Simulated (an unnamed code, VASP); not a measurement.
One calculation of Rh, two programs

Contents of INCAR:

```
ALGO     = Fast           # electronic algorithm
EDIFF    = 1E-6           # SCF threshold, eV
ENCUT    = 520            # plane-wave cutoff, eV
GGA      = PS             # functional
ISIF     = 2              # what is computed and relaxed
ISMEAR   = 0              # smearing method
LASPH    = True           # aspherical terms in the spheres
LCHARG   = False          # write CHGCAR
LREAL    = False          # projectors in reciprocal space
LWAVE    = False          # write WAVECAR
NBANDS   = 38             # bands
NELM     = 80             # most SCF steps
PREC     = Accurate       # precision mode
SIGMA    = 0.15           # smearing width, eV
```

Contents of KPOINTS:

```
k-points
0
Gamma
  18 18 6
```

POSCAR

```
Rh
1.0
    3.0679364820      0.0000000000      0.0000000000
   -1.5339682410      2.1471473544      0.0000000000
    0.0000000000      0.0000000000      8.0877844121
Rh
4
Direct
    0.0000000000      0.0000000000      0.0000000000
    0.3333333333      0.6666666667      0.2500000000
    0.0000000000      0.0000000000      0.5000000000
    0.6666666667      0.3333333333      0.7500000000
```

Input for the unnamed code:

```yaml
crystal:
  lattice:
    - [3.067936482, 0.0, 0.0]
    - [-1.533968241, 2.1471473544, 0.0]
    - [0.0, 0.0, 8.0877844121]
  atoms:
    - { symbol: Rh, position: [0.0, 0.0, 0.0] }
    - { symbol: Rh, position: [0.3333333333, 0.6666666667, 0.25] }
    - { symbol: Rh, position: [0.0, 0.0, 0.5] }
    - { symbol: Rh, position: [0.6666666667, 0.3333333333, 0.75] }
basis:
  ecutwfc: 420
kpoints:
  mp_grid: { grid: [18, 18, 6] }
hamiltonian:
  xc: pbesol
  pseudopotentials: { kind: paw, paw: { folder: soft_1 } }
scf:
  occupations: { method: gaussian, width: 0.15 }
output:
  forces: true
  stress: true
  eigenvalues: true
```

Change from the starting cell: strain +e along x and -e along y +0.1100, strain +e along z and -e/2 along x and y -0.0733.

Alike in both runs: task single point; functional PBEsol; k mesh 18 × 18 × 6; occupations gaussian, width 0.15 eV; no spin polarisation.

|  | VASP | unnamed code |
| --- | --- | --- |
| version | VASP 6.6.1 | unnamed code |
| potentials or method | VASP PAW PBE potentials, release 64 (Rh_pv) | scalar-relativistic, plane waves, PAW |
| plane-wave cutoff (eV) | 520 | 420 |
| valence electrons in the cell | 60 | 68 |

VASP gave:

```
gap on the k mesh at the Fermi level (eV)                     : none
pressure (GPa)                                                : 14.6
traceless stress, the component that is largest in VASP (GPa) : -18.28
rms of the force components (eV/Å)                            : 0.503
```

Q: Estimate the unnamed code's values.

A: gap on the k mesh at the Fermi level (eV): none; pressure (GPa): 14.7; traceless stress, the component that is largest in VASP (GPa): -18.20; rms of the force components (eV/Å): 0.501.

VASP's potentials were made for PBE, not for PBEsol, and the unnamed code warns of the same on its side. Atom by atom the forces differ by 0.001 eV/Å (rms over components). A gap of «none» marks a metal or a gap that the smearing closes. VASP's potentials hold 60 valence electrons a cell and the unnamed code's 68, so a difference there can come from the potentials and not from the codes.

Cost of the runs:

- unnamed code: 22 s of wall time on 2 threads of an Arm Neoverse V1, started by `dft run input.yaml --threads 2 --pin off --max-ram 4096MiB --backend cpu --events-out ev --progress --plain --runs-dir out`.

Each time is that of a single run on a host shared with other jobs, which can slow it. A time includes anything else that the run computed. The unnamed code was a development build.
